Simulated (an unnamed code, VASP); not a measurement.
# Ti in VASP and in the unnamed code

```xyz
2
Lattice="2.9352 0.0000 0.0000 -1.4676 2.5419 0.0000 0.0000 0.0000 4.6380" Properties=species:S:1:pos:R:3 pbc="T T T"
Ti    0.0000    1.6946    1.1595
Ti    1.4676    0.8473    3.4785
```

Alike in both runs: task single point; functional r2SCAN; k mesh 18 × 18 × 10; occupations gaussian, width 0.1 eV; no spin polarisation.

|  | VASP | unnamed code |
| --- | --- | --- |
| version | VASP 6.6.1 | unnamed code |
| potentials or method | VASP PAW PBE potentials, release 64 (Ti_sv) | scalar-relativistic, plane waves, PAW |
| plane-wave cutoff (eV) | 520 | 500 |
| valence electrons in the cell | 24 | 24 |

|  | VASP | unnamed code | unnamed code less VASP |
| --- | --- | --- | --- |
| gap on the k mesh at the Fermi level (eV) | none | none | - |
| pressure (GPa) | 0.4 | 0.0 | -0.37 |

VASP's potentials were made for PBE, not for r2SCAN. A gap of «none» marks a metal or a gap that the smearing closes.

Cost of the runs:

- unnamed code: 56 s of wall time on 1 thread (processor not recorded), started by `dft run input.yaml --threads 1 --pin off --max-ram 2560MiB --backend cpu --events-out ev --progress --plain --runs-dir out`.

Each run was timed once on a host shared with other jobs, which can slow it. A run may also have computed things that aren't shown. The unnamed code was a development build.
